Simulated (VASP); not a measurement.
# BaHgI4 (F-43m) in VASP: single point with PBE

Aim: the single point of BaHgI4 with PBE.

Everything below comes from runs of VASP 6.6.1. Logs are shortened: lines on timing, memory, paths and dates and some standing lists are left out, and cuts for length are marked.

### 1 The cell of the first run

Symmetry: F-43m, No. 216, cubic system. The conventional cell has a = 10.115 Å, b = 10.115 Å, c = 10.115 Å, α = 90.00°, β = 90.00°, γ = 90.00°. Within 5.5 Å of Ba (site symmetry -43m) lie 12 I at 4.19 Å and 4 Hg at 4.38 Å. Hg (site symmetry -43m) has 12 I at 4.19 Å and 4 Ba at 4.38 Å within 5.5 Å. I (site symmetry 3m) has 6 I at 3.56 to 3.59 Å and 3 Hg at 4.19 Å and 3 Ba at 4.19 Å within 4.7 Å.

The cell was generated, and may not be a known phase.

### 2 Single point, PBE

The input, INCAR:

```
SYSTEM = BaHgI4
PREC     = Accurate       ! precision mode
ENCUT    = 500            ! plane-wave cutoff, eV
EDIFF    = 1E-6           ! SCF threshold, eV
ISMEAR   = 0              ! smearing method
SIGMA    = 0.15           ! smearing width, eV
LREAL    = .FALSE.        ! projectors in reciprocal space
LASPH    = .TRUE.         ! aspherical terms in the spheres
NELM     = 120            ! most SCF steps
ALGO     = Normal         ! electronic algorithm
ISIF     = 2              ! what is computed and relaxed
LWAVE    = .FALSE.        ! write WAVECAR
LCHARG   = .FALSE.        ! write CHGCAR
GGA      = PE             ! functional
NBANDS   = 34             ! bands
GGA_COMPAT= .FALSE.
```

The input, KPOINTS:

```
Automatic mesh
0
G
  2 2 2
  0 0 0
```

The input, POSCAR:

```
BaHgI4
1.0
    0.0000000000      5.0574480676      5.0574480676
    5.0574480676      0.0000000000      5.0574480676
    5.0574480676      5.0574480676      0.0000000000
Ba Hg I
1 1 4
Direct
    0.2500000000      0.2500000000      0.2500000000
    0.0000000000      0.0000000000      0.0000000000
    0.1236703375      0.6254432208      0.6254432208
    0.6254432208      0.1236703375      0.6254432208
    0.6254432208      0.6254432208      0.1236703375
    0.6254432208      0.6254432208      0.6254432208
```

Potentials or basis: VASP PAW PBE potentials, release 64 (Ba_sv, Hg, I).

Launch:

```console
> cat potpaw_PBE.64/Ba_sv/POTCAR potpaw_PBE.64/Hg/POTCAR potpaw_PBE.64/I/POTCAR > POTCAR
> mpirun -np 1 vasp_std > vasp.out
```

OUTCAR:

```text
SYSTEM = BaHgI4
   PREC = Accurate
   ENCUT = 500
   EDIFF = 1E-6
   ISMEAR = 0
   LREAL = .FALSE.
   LASPH = .TRUE.
   NELM = 120
   ISIF = 2
   GGA = PE

 ion  position               nearest neighbor table
   1  0.250  0.250  0.250-
   2  0.000  0.000  0.000-
   3  0.124  0.625  0.625-   4 3.56   5 3.56   6 3.56
   4  0.625  0.124  0.625-   3 3.56   5 3.56   6 3.56
   5  0.625  0.625  0.124-   3 3.56   4 3.56   6 3.56
   6  0.625  0.625  0.625-   3 3.56   4 3.56   5 3.56

  LATTYP: Found a face centered cubic cell.
 ALAT       =    10.1148961352

  Lattice vectors:

 A1 = (   0.0000000000,   5.0574480676,   5.0574480676)
 A2 = (   5.0574480676,   0.0000000000,   5.0574480676)
 A3 = (   5.0574480676,   5.0574480676,   0.0000000000)

Analysis of symmetry for initial positions (statically):
=====================================================================
 Subroutine PRICEL returns:
 Original cell was already a primitive cell.

 Routine SETGRP: Setting up the symmetry group for a
 face centered cubic supercell.

 Subroutine GETGRP returns: Found 24 space group operations
 (whereof 24 operations were pure point group operations)
 out of a pool of 48 trial point group operations.

The static configuration has the point symmetry T_d .

Analysis of symmetry for dynamics (positions and initial velocities):
=====================================================================
 Subroutine PRICEL returns:
 Original cell was already a primitive cell.

 Routine SETGRP: Setting up the symmetry group for a
 face centered cubic supercell.

 Subroutine GETGRP returns: Found 24 space group operations
 (whereof 24 operations were pure point group operations)
 out of a pool of 48 trial point group operations.

The dynamic configuration has the point symmetry T_d .

 Subroutine INISYM returns: Found 24 space group operations
 (whereof 24 operations are pure point group operations),
 and found     1 'primitive' translations

----------------------------------------------------------------------------------------

                                     Primitive cell

  volume of cell :     258.7166

  direct lattice vectors                    reciprocal lattice vectors
     0.000000000  5.057448068  5.057448068    -0.098864090  0.098864090  0.098864090
     5.057448068  0.000000000  5.057448068     0.098864090 -0.098864090  0.098864090
     5.057448068  5.057448068  0.000000000     0.098864090  0.098864090 -0.098864090

  length of vectors
     7.152311648  7.152311648  7.152311648     0.171237627  0.171237627  0.171237627

  position of ions in fractional coordinates (direct lattice)
     0.250000000  0.250000000  0.250000000
     0.000000000  0.000000000  0.000000000
     0.123670338  0.625443221  0.625443221
     0.625443221  0.123670338  0.625443221
     0.625443221  0.625443221  0.123670338
     0.625443221  0.625443221  0.625443221

  ion indices of the primitive-cell ions
   primitive index   ion index
                 1           1
                 2           2
                 3           3
                 4           4
                 5           5
                 6           6

----------------------------------------------------------------------------------------

 KPOINTS: Automatic mesh

Automatic generation of k-mesh.
 Grid dimensions read from file:
 generate k-points for:    2    2    2

 Generating k-lattice:

  Cartesian coordinates                     Fractional coordinates (reciprocal lattice)
    -0.049432045  0.049432045  0.049432045     0.500000000  0.000000000  0.000000000
     0.049432045 -0.049432045  0.049432045     0.000000000  0.500000000  0.000000000
     0.049432045  0.049432045 -0.049432045     0.000000000  0.000000000  0.500000000

  Length of vectors
     0.085618813  0.085618813  0.085618813

  Shift w.r.t. Gamma in fractional coordinates (k-lattice)
     0.000000000  0.000000000  0.000000000

 Subroutine IBZKPT returns following result:
 ===========================================

 Found      3 irreducible k-points:

 Following reciprocal coordinates:
            Coordinates               Weight
  0.000000  0.000000  0.000000      1.000000
  0.500000  0.000000  0.000000      4.000000
  0.500000  0.500000  0.000000      3.000000
   k-points           NKPTS =      3   k-points in BZ     NKDIM =      3   number of bands    NBANDS=     34
   number of dos      NEDOS =    301   number of ions     NIONS =      6
   total plane-waves  NPLWV = 157464
   dimension x,y,z NGX =    54 NGY =   54 NGZ =   54
   dimension x,y,z NGXF=   108 NGYF=  108 NGZF=  108
   ions per type =               1   1   4
   NGX,Y,Z   is equivalent  to a cutoff of  12.55, 12.55, 12.55 a.u.
   NGXF,Y,Z  is equivalent  to a cutoff of  25.10, 25.10, 25.10 a.u.
 SYSTEM =  BaHgI4
   PREC   = accura    normal or accurate (medium, high low for compatibility)
   ISTART =      0    job   : 0-new  1-cont  2-samecut
   ICHARG =      2    charge: 1-file 2-atom 10-const
   ISPIN  =      1    spin polarized calculation?
   LNONCOLLINEAR =      F non collinear calculations
   LSORBIT =      F    spin-orbit coupling
   LASPH  =      T    aspherical Exc in radial PAW
   ENCUT  =  500.0 eV  36.75 Ry    6.06 a.u.  13.04 13.04 13.04*2*pi/ulx,y,z
   NELM   =    120;   NELMIN=  2; NELMDL= -5     # of ELM steps
   EDIFF  = 0.1E-05   stopping-criterion for ELM
   LREAL  =      F    real-space projection
   EDIFFG = 0.1E-04   stopping-criterion for IOM
   NSW    =      0    number of steps for IOM
   IBRION =     -1    ionic relax: 0-MD 1-quasi-New 2-CG
   NFREE  =      0    steps in history (QN), initial steepest desc. (CG)
   ISIF   =      2    stress and relaxation
   ISYM   =      2    0-nonsym 1-usesym 2-fastsym
   POTIM  = 0.5000    time-step for ionic-motion
   TEBEG  =    0.0;   TEEND  =   0.0 temperature during run
   PSTRESS=    0.0 pullay stress
   NELECT =      50.0000    total number of electrons
   NUPDOWN=      -1.0000    fix difference up-down
   EMIN   =  10.00;   EMAX   =-10.00  energy-range for DOS
   EFERMI =   0.00;   METHOD = LEGACY
   ISMEAR =     0;   SIGMA  =   0.15  broadening in eV -4-tet -1-fermi 0-gaus
   EFERMI_NEDOS =   21; number of points for ismear=-14 and -15
   IALGO  =     38    algorithm
   IMIX   =      4    mixing-type and parameters
     AMIX     =   0.40;   BMIX     =  1.00
     AMIX_MAG =   1.60;   BMIX_MAG =  1.00
  volume/ion in A,a.u.               =      43.12       290.98
  Fermi-wavevector in a.u.,A,eV,Ry     =   0.946506  1.788637 12.189102  0.895874
  Thomas-Fermi vector in A             =   2.074510
   LORBIT       =      0    0 simple, 1 ext, 2 COOP (PROOUT), +10 PAW based schemes
   GGA     = PE    functional components
   LHFCALC =     F    Hartree Fock is set to
   AEXX    =    0.0000 exact exchange contribution
   IVDW    =     0    specifies the selected vdW correction
   LEPSILON=     F    determine dielectric tensor
   LRPA    =     F    only Hartree local field effects (RPA)
 non-spin polarized calculation
 Gauss-broadening in eV      SIGMA  =   0.15
  energy-cutoff  :      500.00
  volume of cell :      258.72
 maximum number of plane-waves:      6615
 NGX is ok and might be reduce to    54

 number of electron      49.9999998 magnetization

 Free energy of the ion-electron system (eV)
  ---------------------------------------------------
  ext. energy  EPLUGINS =         0.00000000
  ---------------------------------------------------
  free energy    TOTEN  =       -10.93552705 eV

  energy without entropy =      -10.79639097  energy(sigma->0) =      -10.86595901

 E-fermi :   2.9128     XC(G=0):  -8.0898

 val. band max:        2.8101543902   @ k =   0.5000   0.5000   0.0000
 cond. band min:       2.9241037924   @ k =   0.5000   0.0000   0.0000
 fundamental gap:      0.1139494022
 Fermi energy:         2.9128001443

 k-point     1 :       0.0000    0.0000    0.0000
  band No.  band energies     occupation
      1     -26.8628      2.00000
      2     -11.9053      2.00000
      3     -11.9053      2.00000
      4     -11.9053      2.00000
      5     -10.3293      2.00000
      6      -9.0425      2.00000
[... 26 lines left out ...]
     33       6.2146      0.00000
     34       6.2146      0.00000

 k-point     2 :       0.5000    0.0000    0.0000
  band No.  band energies     occupation
      1     -26.8628      2.00000
      2     -11.9217      2.00000
      3     -11.9059      2.00000
      4     -11.9059      2.00000
      5     -10.0317      2.00000
      6      -9.4508      2.00000
[... 26 lines left out ...]
     33       6.7620      0.00000
     34       7.1115      0.00000

 k-point     3 :       0.5000    0.5000    0.0000
  band No.  band energies     occupation
      1     -26.8628      2.00000
      2     -11.9179      2.00000
      3     -11.9090      2.00000
      4     -11.9090      2.00000
      5      -9.7781      2.00000
      6      -9.7393      2.00000
[... 26 lines left out ...]
     33       7.1665      0.00000
     34       7.1665      0.00000

------------------------ aborting loop because EDIFF is reached ----------------------------------------

  FORCE on cell =-STRESS in cart. coord.  units (eV):
  Direction    XX          YY          ZZ          XY          YZ          ZX
  --------------------------------------------------------------------------------------
  -------------------------------------------------------------------------------------
  Total        0.2607135      0.2607135      0.2607135      0.0000000      0.0000000      0.0000000
  in kB        1.6145439      1.6145439      1.6145439      0.0000000      0.0000000      0.0000000
  external PRESSURE =       1.6145439 kB  Pullay stress =       0.0000000 kB

 VOLUME and BASIS-vectors are now :
 -----------------------------------------------------------------------------
  energy-cutoff  :      500.00
  volume of cell :      258.72
      direct lattice vectors                 reciprocal lattice vectors
     0.000000000  5.057448068  5.057448068    -0.098864090  0.098864090  0.098864090
     5.057448068  0.000000000  5.057448068     0.098864090 -0.098864090  0.098864090
     5.057448068  5.057448068  0.000000000     0.098864090  0.098864090 -0.098864090

 POSITION                                       TOTAL-FORCE (eV/Angst)
 -----------------------------------------------------------------------------------
      2.52872      2.52872      2.52872         0.000000      0.000000      0.000000
      0.00000      0.00000      0.00000         0.000000      0.000000      0.000000
      6.32629      3.78860      3.78860        -0.067077      0.067077      0.067077
      3.78860      6.32629      3.78860         0.067077     -0.067077      0.067077
      3.78860      3.78860      6.32629         0.067077      0.067077     -0.067077
      6.32629      6.32629      6.32629        -0.067077     -0.067077     -0.067077
 -----------------------------------------------------------------------------------
    total drift:                                0.000001      0.000001      0.000001

  FREE ENERGIE OF THE ION-ELECTRON SYSTEM (eV)
  ---------------------------------------------------
  free  energy   TOTEN  =       -10.9355270481 eV

  energy  without entropy=      -10.7963909659  energy(sigma->0) =      -10.86595901
```

Run time: 51 s. Hardware: 1 thread of Intel Xeon 8481C, shared host; peak memory 0.4 GiB.

What came out:

| Property | Result |
| --- | --- |
| Free energy | -10.9355 eV |
| Pressure | 0.2 GPa |
| Largest force | 0.116 eV/Å |
| Band gap on the k mesh | zero (bands 25 and 26 overlap by 0.23 eV) |

Forces on the atoms (eV/Å):
```
Ba   0.000  0.000  0.000
Hg   0.000  0.000  0.000
I   -0.067  0.067  0.067
I    0.067 -0.067  0.067
I    0.067  0.067 -0.067
I   -0.067 -0.067 -0.067
```

Caveat: the k points lie up to 0.54 Å⁻¹ apart; spin-orbit coupling is left out, which moves the levels of the heavy elements.

The gap in the log of VASP goes by the Fermi energy; the results here count the filled bands.